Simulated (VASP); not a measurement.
# Al16CN15 (a cell with a defect) in VASP: a series of runs, part 2 of 3

VASP 6.6.1.

## (3) Single point, r2SCANh, collinear spin

POSCAR

```
Al16CN15
1.0
    6.2595139128      0.0000000578      0.0000000000
   -3.1297570064      5.4208980350      0.0000000000
    0.0000000000      0.0000000000     10.0348065929
Al N C
16 15 1
Direct
    0.3321178305      0.1665156158      0.2497997455
    0.1656924913      0.3352414045      0.5010308285
    0.3328077276      0.1683538003      0.7521626986
    0.1668000874      0.3332127167      1.0010201281
    0.3330964154      0.6647359562      0.2496243148
    0.1812421931      0.8492701471      0.5033506801
    0.3319463469      0.6636869656      0.7514494778
    0.1682733101      0.8342421229      0.9977078602
    0.8347487790      0.1665276742      0.2493317155
    0.6519117508      0.3189214799      0.5021069440
    0.8372269756      0.1677798148      0.7513704146
    0.6651679908      0.3305334120      0.9980746943
    0.8334187803      0.6624750368      0.2341913943
    0.6573044274      0.8437224600      0.5045535263
    0.8356270907      0.6657589085      0.7506329151
    0.6666511961      0.8329432415      0.9983673484
    0.3297906330      0.1709061126      0.4389669928
    0.1677572108      0.3319255261      0.1907016137
    0.3315246910      0.1682029881      0.9403923245
    0.1683869485      0.3323481077      0.6898246226
    0.3308837590      0.6698080878      0.4398166008
    0.1708278120      0.8322443990      0.1891541562
    0.3329256402      0.6673122869      0.9404248735
    0.1713536180      0.8342570740      0.6916739116
    0.8312160895      0.1695480053      0.4396045186
    0.6650035932      0.3264961478      0.1886043978
    0.8327292437      0.1671863375      0.9403382486
    0.6679764806      0.3304937650      0.6911489768
    0.6682357586      0.8320167854      0.1906109568
    0.8323819854      0.6668695912      0.9408288458
    0.6687247363      0.8309566012      0.6910144373
    0.8362484072      0.6655074277      0.4421198365
```

INCAR.step1

```
PREC = Accurate ; ENCUT = 580
EDIFF = 1E-5 ; ISMEAR = -1
SIGMA = 0.01 ; LREAL = Auto
LASPH = True ; NELM = 200
ALGO = Normal ; ISIF = 2
LWAVE = True ; LCHARG = False
ISPIN = 2 ; MAGMOM = 0 0 0 0 0 0 0 0 0 0 0 0 0.01 0.02 0 0 0 0 0 0 0.08 0.07 0.02 0.04 0.08 0.05 0.02 0.07 0.07 0 0.07 0.88
LORBIT = 11 ; NUPDOWN = 2.0
GGA = PE ; NELECT = 126.0
NBANDS = 90 ; GGA_COMPAT = False
ISYM = -1
```

INCAR.step2

```
PREC = Accurate ; ENCUT = 580
EDIFF = 1E-6 ; ISMEAR = -1
SIGMA = 0.01 ; LREAL = Auto
LASPH = True ; NELM = 200
ALGO = Normal ; ISIF = 2
LWAVE = False ; LCHARG = False
ISPIN = 2 ; MAGMOM = 0 0 0 0 0 0 0 0 0 0 0 0 0.01 0.02 0 0 0 0 0 0 0.08 0.07 0.02 0.04 0.08 0.05 0.02 0.07 0.07 0 0.07 0.88
LORBIT = 11 ; NUPDOWN = 2.0
METAGGA = R2SCAN ; LHFCALC = True
AEXX = 0.1 ; LMIXTAU = True
PRECFOCK = Fast ; ISTART = 1
NELECT = 126.0 ; NBANDS = 90
GGA_COMPAT = False ; ISYM = -1
```

KPOINTS

```
explicit points
1
Reciprocal
  0.25000000   0.25000000   0.25000000 1
```

Potentials or basis: VASP PAW PBE potentials, release 64 (Al, N, C).

Started as:

```sh
cat potpaw_PBE.64/Al/POTCAR potpaw_PBE.64/N/POTCAR potpaw_PBE.64/C/POTCAR > POTCAR
cp INCAR.step1 INCAR
mpirun -np 1 vasp_std > vasp.out
cp INCAR.step2 INCAR
mpirun -np 1 vasp_std > vasp.out
```

OUTCAR:

```text
PREC = Accurate
   ENCUT = 580
   EDIFF = 1E-6
   ISMEAR = -1
   LREAL = Auto
   LASPH = True
   NELM = 200
   ISIF = 2
   ISPIN = 2
   LORBIT = 11
   NUPDOWN = 2.0
   METAGGA = R2SCAN
   LHFCALC = True
   AEXX = 0.1
   PRECFOCK = Fast
   ISTART = 1
   NELECT = 126.0
   ISYM = -1

 ion  position               nearest neighbor table
   1  0.332  0.167  0.250-  18 1.88  17 1.90  26 1.91  22 1.91  10 3.07   6 3.07   4 3.08  12 3.10
                             8 3.11   2 3.11   9 3.11   5 3.12  13 3.13  13 3.14   5 3.14   9 3.15
   2  0.166  0.335  0.501-  17 1.89  20 1.89  21 1.91  25 1.92  11 3.08   7 3.08   5 3.09   6 3.09
                            10 3.10   9 3.10   3 3.10   1 3.11  14 3.13  14 3.13  10 3.17   6 3.17
   3  0.333  0.168  0.752-  20 1.89  19 1.89  24 1.91  28 1.92   6 3.04  10 3.05  12 3.06   8 3.06
                             4 3.07  11 3.10   2 3.10   7 3.10  15 3.13  15 3.13   7 3.16  11 3.16
   4  0.167  0.333  0.001-  19 1.89  18 1.90  23 1.91  27 1.91   9 3.07   3 3.07   5 3.07  11 3.08
                             1 3.08   7 3.08  12 3.13   8 3.13  16 3.13  16 3.13  12 3.13   8 3.13
   5  0.333  0.665  0.250-  22 1.89  18 1.90  21 1.91  29 1.91   4 3.07   2 3.09  16 3.10  14 3.11
                             8 3.11   1 3.12   9 3.12  13 3.12   6 3.13   9 3.14  13 3.14   1 3.14
   6  0.181  0.849  0.503-  17 1.86  24 1.89  21 1.90  32 1.97  10 2.94  14 3.00   3 3.04   1 3.07
                             7 3.09   2 3.09  15 3.11   5 3.13   2 3.17  14 3.26  13 3.29  10 3.32
   7  0.332  0.664  0.751-  24 1.89  23 1.90  20 1.90  31 1.92  14 3.04   8 3.06  16 3.07   4 3.08
                             2 3.08   6 3.09  11 3.10   3 3.10  15 3.11  15 3.15   3 3.16  11 3.16
   8  0.168  0.834  0.998-  23 1.89  19 1.90  30 1.91  22 1.92  13 2.99   3 3.06   7 3.06  15 3.07
                             1 3.11  12 3.11   5 3.11  16 3.12   4 3.13   4 3.13  16 3.14  12 3.15
   9  0.835  0.167  0.249-  26 1.89  18 1.90  29 1.91  25 1.91   4 3.07   2 3.10  16 3.10  12 3.10
[... 17 lines left out ...]
  19  0.332  0.168  0.940-   4 1.89   3 1.89  12 1.90   8 1.90
  20  0.168  0.332  0.690-   3 1.89   2 1.89  11 1.90   7 1.90
  21  0.331  0.670  0.440-  14 1.89   6 1.90   5 1.91   2 1.91
  22  0.171  0.832  0.189-  13 1.88   5 1.89   1 1.91   8 1.92
[... 8 lines left out ...]
  31  0.669  0.831  0.691-  14 1.88  15 1.90  11 1.92   7 1.92
  32  0.836  0.666  0.442-   6 1.97  10 1.97  14 2.03  13 2.09

IMPORTANT INFORMATION: All symmetrisations will be switched off!
NOSYMM: (Re-)initialisation of all symmetry stuff for point group C_1.

----------------------------------------------------------------------------------------

                                     Primitive cell

  volume of cell :     340.5029

  direct lattice vectors                    reciprocal lattice vectors
     6.259513913  0.000000058  0.000000000     0.159756813  0.092235641  0.000000000
    -3.129757006  5.420898035  0.000000000    -0.000000002  0.184471279  0.000000000
     0.000000000  0.000000000 10.034806593     0.000000000  0.000000000  0.099653141

  length of vectors
     6.259513913  6.259513913 10.034806593     0.184471279  0.184471279  0.099653141

  position of ions in fractional coordinates (direct lattice)
     0.332117831  0.166515616  0.249799745
     0.165692491  0.335241405  0.501030828
     0.332807728  0.168353800  0.752162699
     0.166800087  0.333212717  0.001020128
     0.333096415  0.664735956  0.249624315
     0.181242193  0.849270147  0.503350680
[... 24 lines left out ...]
     0.668724736  0.830956601  0.691014437
     0.836248407  0.665507428  0.442119836

  ion indices of the primitive-cell ions
   primitive index   ion index
                 1           1
                 2           2
                 3           3
                 4           4
                 5           5
                 6           6
[... 24 lines left out ...]
                31          31
                32          32

[... 58 lines left out ...]
   NKREDX  =     1    reduce k-point grid by
   NKREDY  =     1    reduce k-point grid by
   NKREDZ  =     1    reduce k-point grid by
   AEXX    =    0.1000 exact exchange contribution
   HFSCREEN=    0.0000 screening length (either q_TF or 0.3 A-1)
   HFSCREENC=   0.0000 screening length for correlation (either q_TF or 0.3 A-1)
   ENCUTFOCK=  -1.0 apply spherical cutoff to Coloumb kernel
   IVDW    =     0    specifies the selected vdW correction
   LEPSILON=     F    determine dielectric tensor
   LRPA    =     F    only Hartree local field effects (RPA)
 spin polarized calculation
  energy-cutoff  :      580.00
  volume of cell :      340.50
 maximum number of plane-waves:     10794
 NGX is ok and might be reduce to    50

 number of electron     125.9999992 magnetization       2.0000000

 Free energy of the ion-electron system (eV)
  ---------------------------------------------------
  ext. energy  EPLUGINS =         0.00000000
  ---------------------------------------------------
  free energy    TOTEN  =      -327.97173418 eV

  energy without entropy =     -327.97173418  energy(sigma->0) =     -327.97173418

 E-fermi :   5.0524     XC(G=0): -10.3003

 val. band max:        4.7942387554   @ k =   0.2500   0.2500   0.2500
 cond. band min:       6.6551498663   @ k =   0.2500   0.2500   0.2500
 fundamental gap:      1.8609111109
 Fermi energy:         5.0524158841

 spin component 1

 k-point     1 :       0.2500    0.2500    0.2500
  band No.  band energies     occupation
      1     -10.5571      1.00000
      2     -10.1598      1.00000
      3     -10.0168      1.00000
      4      -9.8408      1.00000
      5      -9.6185      1.00000
      6      -9.5864      1.00000
[... 67 lines left out ...]
     74      13.5120      0.00000
     75      13.8015      0.00000
 Fermi energy:         5.0524158841

 spin component 2

 k-point     1 :       0.2500    0.2500    0.2500
  band No.  band energies     occupation
      1     -10.4770      1.00000
      2     -10.0866      1.00000
      3      -9.9121      1.00000
      4      -9.7643      1.00000
      5      -9.5382      1.00000
      6      -9.5029      1.00000
[... 67 lines left out ...]
     74      13.6038      0.00000
     75      13.8913      0.00000
 [bands above 75 left out]

------------------------ aborting loop because EDIFF is reached ----------------------------------------

  FORCE on cell =-STRESS in cart. coord.  units (eV):
  Direction    XX          YY          ZZ          XY          YZ          ZX
  --------------------------------------------------------------------------------------
  -------------------------------------------------------------------------------------
  Total      -16.3858064    -24.0068757    -14.2904994     -6.8035868      1.0307482      0.2319624
  in kB      -77.1005623   -112.9601785    -67.2414597    -32.0130945      4.8500064      1.0914586
  external PRESSURE =     -85.7674002 kB  Pullay stress =       0.0000000 kB

 VOLUME and BASIS-vectors are now :
 -----------------------------------------------------------------------------
  energy-cutoff  :      580.00
  volume of cell :      340.50
      direct lattice vectors                 reciprocal lattice vectors
     6.259513913  0.000000058  0.000000000     0.159756813  0.092235641  0.000000000
    -3.129757006  5.420898035  0.000000000    -0.000000002  0.184471279  0.000000000
     0.000000000  0.000000000 10.034806593     0.000000000  0.000000000  0.099653141

 POSITION                                       TOTAL-FORCE (eV/Angst)
 -----------------------------------------------------------------------------------
      1.55774      0.90266      2.50669        -0.015583     -0.009899     -0.073967
     -0.01207      1.81731      5.02775         0.003191     -0.003220      0.058683
      1.55631      0.91263      7.54781         0.008205      0.015080      0.076471
      0.00121      1.80631      0.01024        -0.009252      0.002620     -0.020252
      0.00456      3.60347      2.50493        -0.011937      0.021204     -0.071431
     -1.52352      4.60381      5.05103         0.325111      0.206611      0.149953
[... 24 lines left out ...]
      1.58520      4.50453      6.93420         0.040211     -0.014038     -0.194246
      3.15163      3.60765      4.43659         0.116738     -0.058337      0.088001
 -----------------------------------------------------------------------------------
    total drift:                                0.003282      0.000357     -0.026235

  FREE ENERGIE OF THE ION-ELECTRON SYSTEM (eV)
  ---------------------------------------------------
  free  energy   TOTEN  =      -327.9717341821 eV

  energy  without entropy=     -327.9717341821  energy(sigma->0) =     -327.97173418

 total charge

# of ion       s       p       d       tot
------------------------------------------
    1        0.388   0.438   0.000   0.826
    2        0.387   0.435   0.000   0.822
    3        0.390   0.441   0.000   0.831
    4        0.389   0.438   0.000   0.827
    5        0.389   0.437   0.000   0.826
    6        0.406   0.460   0.000   0.866
[... 24 lines left out ...]
   31        1.238   2.619   0.000   3.857
   32        0.922   1.474   0.000   2.395
--------------------------------------------------
tot         25.754  47.982   0.000  73.736

 magnetization (x)

# of ion       s       p       d       tot
------------------------------------------
    1       -0.001  -0.001   0.000  -0.001
    2       -0.000  -0.001   0.000  -0.001
    3       -0.001   0.001   0.000  -0.000
    4       -0.000  -0.000   0.000  -0.000
    5       -0.001  -0.001   0.000  -0.002
    6       -0.003   0.004   0.000   0.001
[... 24 lines left out ...]
   31        0.003   0.062   0.000   0.064
   32        0.033   0.637   0.000   0.670
--------------------------------------------------
tot          0.041   1.177   0.000   1.218
```

It took 14 min on 1 thread of Intel Xeon Platinum 8488C (Sapphire Rapids), shared host; peak memory 0.75 GiB.

Results:

- Free energy: -327.9717 eV
- Largest force: 0.537 eV/Å
- Net moment: 2.00 μB per cell
- Site moments: Al -0.00, +0.00, +0.02, +0.04 (each value once); N -0.00, +0.00, +0.07, +0.06, +0.02, +0.04, +0.01 (each value once); C +0.67 μB
- Valence electrons inside the program's atomic spheres: Al 0.83, 0.82, 0.87, 0.84 (each value once); N 3.90, 3.88, 3.86, 3.87, 3.85 (each value once); C 2.40

Forces on the atoms (eV/Å):
```
Al  -0.016 -0.010 -0.074
Al   0.003 -0.003  0.059
Al   0.008  0.015  0.076
Al  -0.009  0.003 -0.020
Al  -0.012  0.021 -0.071
Al   0.325  0.207  0.150
Al   0.023  0.014  0.103
Al   0.045 -0.010  0.012
Al  -0.007 -0.003 -0.065
Al  -0.021 -0.377  0.176
Al  -0.034  0.001  0.097
Al   0.021 -0.021 -0.031
Al  -0.015  0.036 -0.535
Al  -0.349  0.201  0.231
Al  -0.035 -0.001  0.136
Al  -0.020  0.022 -0.015
N    0.041 -0.025  0.038
N    0.005 -0.005  0.031
N    0.010 -0.008 -0.019
N    0.002 -0.002 -0.070
N   -0.002  0.037  0.026
N   -0.085 -0.041  0.099
N   -0.018  0.008 -0.040
N   -0.050 -0.017 -0.166
N   -0.039 -0.017  0.015
N    0.009  0.086  0.101
N   -0.006 -0.007 -0.038
N   -0.014  0.041 -0.180
N    0.082 -0.070  0.092
N    0.002 -0.001 -0.012
N    0.040 -0.014 -0.194
C    0.117 -0.058  0.088
```

Caveat: the cell carries a net charge on a neutralising background, which shifts energy and pressure; the cell is charged against a uniform background, so pressure and absolute levels hang on convention; the PAW data sets were made with another functional, which shifts forces and pressure a little; the total moment is fixed, so each spin has its own Fermi level and the state may be an excited one.

[end of part 2 of 3]
